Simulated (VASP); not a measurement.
Write the native input for VASP 6.6.1 that does the following.

| Quantity | Value |
| --- | --- |
| Task | relaxation of cell and atoms |
| Functional | PBE |
| Potentials or basis | VASP PAW PBE potentials, release 64 (Mg, Zn, S) |
| Cutoff | 600 eV |
| k mesh | 3 × 3 × 2 |
| Occupations | gaussian, width 0.15 eV |
| Spin | no spin polarisation |
| Dipole correction | no |
| Further INCAR settings | ALGO = Normal; EDIFF = 1e-07; IBRION = 2; EDIFFG = -0.08; NSW = 36; ISIF = 3 |

The structure of Mg2ZnS3 lies in POSCAR:

```
Mg2ZnS3
1.0
    3.7995223200      0.0000000000      0.0000000000
    0.0000000000      3.7995223200      0.0000000000
    0.0000000000      0.0000000000      8.3707044000
Mg Zn S
2 1 3
Direct
    0.0000000000      0.5000000000      0.7315000300
    0.5000000000      0.0000000000      0.2684999700
    0.0000000000      0.0000000000      0.0000000000
    0.0000000000      0.5000000000      0.3835000100
    0.5000000000      0.0000000000      0.6164999900
    0.5000000000      0.5000000000      0.0000000000
```

The cell was generated, and may not be a known phase.

One way to write it, as run:

INCAR

```
ALGO = Normal
EDIFF = 1E-7
EDIFFG = -0.08
ENCUT = 600
GGA = PE
GGA_COMPAT = False
IBRION = 2
ISIF = 3
ISMEAR = 0
LASPH = True
LCHARG = False
LREAL = False
LWAVE = False
NELM = 120
NELMIN = 4
NSW = 36
PREC = Accurate
SIGMA = 0.15
```

KPOINTS

```
k-points
0
Gamma
  3 3 2
```

Potentials or basis: VASP PAW PBE potentials, release 64 (Mg, Zn, S).

Launch:

```console
$ cat potpaw_PBE.64/Mg/POTCAR potpaw_PBE.64/Zn/POTCAR potpaw_PBE.64/S/POTCAR > POTCAR
$ mpirun -np 1 vasp_std > vasp.out
```

Results of the run:

* Relaxed volume: 22.07 Å³/atom
* Relaxed cell: a = 3.532 Å, b = 3.532 Å, c = 10.611 Å, α = 90.00°, β = 90.00°, γ = 90.00°
* Space group after relaxing (to 0.1 Å): P-4m2 (No. 115)
* Energy gained by relaxing: 442.7 meV/atom
* Ionic steps: 16
* Pressure after relaxing: 0.2 GPa
* Largest force after relaxing: 0.078 eV/Å
* Band gap on the k mesh: 0.84 eV (least direct gap 1.25 eV)

Caveat: the k points lie up to 0.59 Å⁻¹ apart in the final cell; a cell axis changed by over 15 % at a fixed basis, so the end point is rough; the relaxation stopped at a loose force limit of 0.08 eV/Å, so its end isn't a converged minimum.

It took 6.3 min on 1 thread of Intel Xeon 8481C, on a shared host, peak memory 0.25 GiB.
